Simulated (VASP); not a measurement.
# LaNiF6 (R-3m) in VASP: further runs, part 2 of 2

VASP 6.6.1. The steps go on from the part before.

### Step 3. Single point, r2SCAN

The input, POSCAR:

```
LaNiF6
1.0
    3.5732410000      2.0630140000      2.2414030000
   -3.5732410000      2.0630140000      2.2414030000
    0.0000000000     -4.1260270000      2.2414030000
La Ni F
1 1 6
Direct
    0.5000000000      0.5000000000      0.5000000000
    0.0000000000      0.0000000000      0.0000000000
    0.2760000000      0.9160000000      0.2760000000
    0.2760000000      0.2760000000      0.9160000000
    0.9160000000      0.2760000000      0.2760000000
    0.7240000000      0.0840000000      0.7240000000
    0.0840000000      0.7240000000      0.7240000000
    0.7240000000      0.7240000000      0.0840000000
```

The input, INCAR.step1:

```
ALGO     = Normal         # electronic algorithm
EDIFF    = 1E-4           # SCF threshold, eV
ENCUT    = 520            # plane-wave cutoff, eV
GGA      = PE             # functional
ISMEAR   = -1             # smearing method
LASPH    = True           # aspherical terms in the spheres
LCHARG   = False          # write CHGCAR
LREAL    = False          # projectors in reciprocal space
LWAVE    = True           # write WAVECAR
NBANDS   = 42             # bands
NELM     = 60             # most SCF steps
PREC     = Accurate       # precision mode
SIGMA    = 0.025          # smearing width, eV
```

The input, INCAR.step2:

```
ALGO     = Normal         # electronic algorithm
EDIFF    = 1E-7           # SCF threshold, eV
ENCUT    = 520            # plane-wave cutoff, eV
ISIF     = 2              # what is computed and relaxed
ISMEAR   = -1             # smearing method
ISTART   = 1            
LASPH    = True           # aspherical terms in the spheres
LCHARG   = True           # write CHGCAR
LELF     = True           # ELF
LMIXTAU  = True         
LREAL    = False          # projectors in reciprocal space
LVHAR    = True         
LWAVE    = False          # write WAVECAR
METAGGA  = R2SCAN         # meta-GGA
NBANDS   = 42             # bands
NELM     = 60             # most SCF steps
PREC     = Accurate       # precision mode
SIGMA    = 0.025          # smearing width, eV
```

The input, KPOINTS:

```
k-points
0
Gamma
  4 4 4
```

Potentials or basis: VASP PAW PBE potentials, release 64 (La, Ni, F).

Run with:

```console
$ cat potpaw_PBE.64/La/POTCAR potpaw_PBE.64/Ni/POTCAR potpaw_PBE.64/F/POTCAR > POTCAR
$ cp INCAR.step1 INCAR
$ mpirun -np 1 vasp_std > vasp.out
$ cp INCAR.step2 INCAR
$ mpirun -np 1 vasp_std > vasp.out
```

OUTCAR:

```text
EDIFF = 1E-7
   ENCUT = 520
   ISIF = 2
   ISMEAR = -1
   ISTART = 1
   LASPH = True
   LREAL = False
   METAGGA = R2SCAN
   NELM = 60
   PREC = Accurate

 ion  position               nearest neighbor table
   1  0.500  0.500  0.500-   3 2.64   5 2.64   6 2.64   7 2.64   4 2.64   8 2.64   7 2.75   6 2.75
                             3 2.75   5 2.75   8 2.75   4 2.75   2 3.36   2 3.36
   2  0.000  0.000  0.000-   3 1.82   5 1.82   6 1.82   7 1.82   4 1.82   8 1.82   1 3.36   1 3.36

   3  0.276  0.916  0.276-   2 1.82   1 2.64   1 2.75
   4  0.276  0.276  0.916-   2 1.82   1 2.64   1 2.75
   5  0.916  0.276  0.276-   2 1.82   1 2.64   1 2.75
   6  0.724  0.084  0.724-   2 1.82   1 2.64   1 2.75
[... 786 lines left out ...]
  in kB      -36.1707255    -36.1707961     -0.0797743      0.0000000     -0.0000000      0.0000000
  external PRESSURE =     -24.1404319 kB  Pullay stress =       0.0000000 kB

 VOLUME and BASIS-vectors are now :
 -----------------------------------------------------------------------------
  energy-cutoff  :      520.00
  volume of cell :       99.14
      direct lattice vectors                 reciprocal lattice vectors
     3.573241000  2.063014000  2.241403000     0.139928989  0.080787961  0.148716365
    -3.573241000  2.063014000  2.241403000    -0.139928989  0.080787961  0.148716365
     0.000000000 -4.126027000  2.241403000     0.000000000 -0.161575921  0.148716401

 POSITION                                       TOTAL-FORCE (eV/Angst)
 -----------------------------------------------------------------------------------
      0.00000      0.00000      3.36210        -0.000000      0.000000      0.000000
      0.00000      0.00000      0.00000        -0.000000      0.000000      0.000000
     -2.28687      1.32033      3.29038         0.470673     -0.271743      1.111413
      0.00000     -2.64066      3.29038        -0.000000      0.543487      1.111413
      2.28687      1.32033      3.29038        -0.470673     -0.271743      1.111413
      2.28687     -1.32033      3.43383        -0.470673      0.271743     -1.111413
     -2.28687     -1.32033      3.43383         0.470673      0.271743     -1.111413
      0.00000      2.64066      3.43383        -0.000000     -0.543487     -1.111413
 -----------------------------------------------------------------------------------
    total drift:                               -0.000000      0.000000      0.000000

  FREE ENERGIE OF THE ION-ELECTRON SYSTEM (eV)
  ---------------------------------------------------
  free  energy   TOTEN  =       -84.5867664453 eV

  energy  without entropy=      -84.5686032325  energy(sigma->0) =      -84.57768484
```

OSZICAR.step1:

```text
N       E                     dE             d eps       ncg     rms          rms(c)
DAV:   1     0.759883204822E+03    0.75988E+03   -0.29140E+04  1324   0.223E+03
DAV:   2     0.888406974122E+02   -0.67104E+03   -0.57210E+03  1268   0.469E+02
DAV:   3    -0.418758025431E+02   -0.13072E+03   -0.11945E+03  1350   0.206E+02
DAV:   4    -0.512093034622E+02   -0.93335E+01   -0.91825E+01  1618   0.581E+01
DAV:   5    -0.516360291032E+02   -0.42673E+00   -0.42405E+00  1758   0.104E+01    0.301E+01
DAV:   6    -0.608196875825E+02   -0.91837E+01   -0.16369E+02  1464   0.117E+02    0.657E+01
DAV:   7    -0.446613373935E+02    0.16158E+02   -0.26420E+01  1638   0.959E+01    0.137E+01
DAV:   8    -0.430568872084E+02    0.16045E+01   -0.62974E+00  1664   0.408E+01    0.758E+00
DAV:   9    -0.429020846156E+02    0.15480E+00   -0.27594E+00  1462   0.118E+01    0.323E+00
DAV:  10    -0.428978846433E+02    0.42000E-02   -0.30813E-01  1808   0.670E+00    0.249E+00
DAV:  11    -0.429041604968E+02   -0.62759E-02   -0.30215E-02  1542   0.111E+00    0.820E-01
DAV:  12    -0.429028025894E+02    0.13579E-02   -0.97571E-03  1728   0.968E-01    0.325E-01
DAV:  13    -0.429025441408E+02    0.25845E-03   -0.25680E-03  1604   0.469E-01    0.156E-01
DAV:  14    -0.429025363786E+02    0.77622E-05   -0.16531E-04   888   0.101E-01
   1 F= -.42902536E+02 E0= -.42893726E+02  d E =-.176215E-01
```

It took 94 s on 1 thread of Intel Xeon 6975P-C (Granite Rapids), shared host; peak memory 0.25 GiB.

Results:

```
Free energy   : -84.5868 eV
Pressure      : -2.4 GPa
Largest force : 1.237 eV/Å
```

Forces on the atoms (eV/Å):
```
La   0.000  0.000  0.000
Ni   0.000  0.000  0.000
F    0.471 -0.272  1.111
F    0.000  0.543  1.111
F   -0.471 -0.272  1.111
F   -0.471  0.272 -1.111
F    0.471  0.272 -1.111
F    0.000 -0.543 -1.111
```

Levels at points of the mesh, in eV from the Fermi level:
```tsv
k point	band 28	band 29	band 30	band 31	band 32	band 33	band 34	band 35
(0.00, 0.00, 0.00)	-2.95	-2.38	-2.37	-2.37	-0.15	-0.15	2.42	2.42
(0.50, 0.00, 0.00)	-3.43	-2.36	-2.32	-2.14	0.11	0.32	2.42	2.44
(0.50, 0.50, 0.00)	-3.72	-2.57	-2.37	-2.02	-0.10	0.27	2.41	2.43
(0.50, 0.50, 0.50)	-3.35	-2.46	-2.14	-2.14	0.00	0.00	2.39	2.47
```

Caveat: the PAW data sets were made with another functional, which shifts forces and pressure a little; spin-orbit coupling is left out, which moves the levels of the heavy elements; an odd number of electrons without spin polarisation forces a metal; a magnetic or distorted state may lie lower; the run has no spin polarisation; semilocal functionals often make such compounds metallic where correlation or magnetic order opens a gap, which also shifts bond lengths. Spin polarisation is off, so any magnetic state and its effect on volume and gap are missing.

### Step 4. Single point, r2SCAN

POSCAR is that of step 3.

The input, INCAR.step1:

```
PREC = Accurate
ENCUT = 520
ISMEAR = -5
SIGMA = 0.1
LREAL = F
LASPH = T
NELM = 60
NBANDS = 42
GGA = PE
ALGO = Normal
EDIFF = 1E-4
LWAVE = T
LCHARG = F
```

The input, INCAR.step2:

```
PREC = Accurate
ENCUT = 520
EDIFF = 1E-6
ISMEAR = -5
SIGMA = 0.1
LREAL = F
LASPH = T
NELM = 60
ALGO = Normal
ISIF = 2
LWAVE = F
LCHARG = T
METAGGA = R2SCAN
LMIXTAU = T
LELF = T
LVHAR = T
NBANDS = 42
ISTART = 1
```

The input, KPOINTS:

```
Automatic mesh
0
Gamma
  4 4 4
```

Run with:

```console
$ cat potpaw_PBE.64/La/POTCAR potpaw_PBE.64/Ni/POTCAR potpaw_PBE.64/F/POTCAR > POTCAR
$ cp INCAR.step1 INCAR
$ mpirun -np 1 vasp_std > vasp.out
$ cp INCAR.step2 INCAR
$ mpirun -np 1 vasp_std > vasp.out
```

It took 88 s on 1 thread of Intel Xeon 6975P-C (Granite Rapids), shared host; peak memory 0.24 GiB.

It converged, with:

- Free energy: -84.5754 eV
- Pressure: -2.4 GPa
- Largest force: 1.233 eV/Å

Forces on the atoms (eV/Å):
```
La   0.000  0.000  0.000
Ni   0.000  0.000  0.000
F    0.471 -0.272  1.106
F    0.000  0.544  1.106
F   -0.471 -0.272  1.106
F   -0.471  0.272 -1.106
F    0.471  0.272 -1.106
F    0.000 -0.544 -1.106
```

Stress tensor (GPa, compression positive):
```
-3.63  0.00  0.00
 0.00 -3.63  0.00
 0.00  0.00  0.02
```

Levels at points of the mesh, in eV from the Fermi level:
```
           k point  band 30  band 31  band 32  band 33  band 34  band 35
(0.00, 0.00, 0.00)    -2.39    -2.39    -0.16    -0.16     2.40     2.40
(0.50, 0.00, 0.00)    -2.34    -2.15     0.09     0.30     2.41     2.42
(0.50, 0.50, 0.00)    -2.38    -2.04    -0.11     0.26     2.40     2.42
(0.50, 0.50, 0.50)    -2.16    -2.16    -0.01    -0.01     2.38     2.46
```

Caveat: the PAW data sets were made with another functional, which shifts forces and pressure a little; spin-orbit coupling is left out, which moves the levels of the heavy elements; an odd number of electrons without spin polarisation forces a metal; a magnetic or distorted state may lie lower; the run has no spin polarisation; semilocal functionals often make such compounds metallic where correlation or magnetic order opens a gap, which also shifts bond lengths; tetrahedron occupations give inexact forces and stress in metals.

### Step 5. Summary

```tsv
smearing	gap on the mesh (eV)	pressure (GPa)	largest force (eV/Å)
fermi-dirac 0.1 eV	none	-2.3	1.22
fermi-dirac 0.025 eV	none	-2.4	1.24
tetrahedron	none	-2.4	1.23
```

Alike in all rows: task single point; level r2SCAN; potentials or basis VASP PAW PBE potentials, release 64 (La, Ni, F); no spin polarisation; cell as given; k mesh 4 × 4 × 4; cutoff (eV) 520.

Every run on the cell as given and a fine mesh finds a metal.

Caveats: the PAW data sets were made with another functional, which shifts forces and pressure a little; spin-orbit coupling is left out, which moves the levels of the heavy elements; an odd number of electrons without spin polarisation forces a metal; a magnetic or distorted state may lie lower; the run has no spin polarisation; semilocal functionals often make such compounds metallic where correlation or magnetic order opens a gap, which also shifts bond lengths; tetrahedron occupations give inexact forces and stress in metals (some runs).

Absolute energies hang on the potentials; compare differences alone.
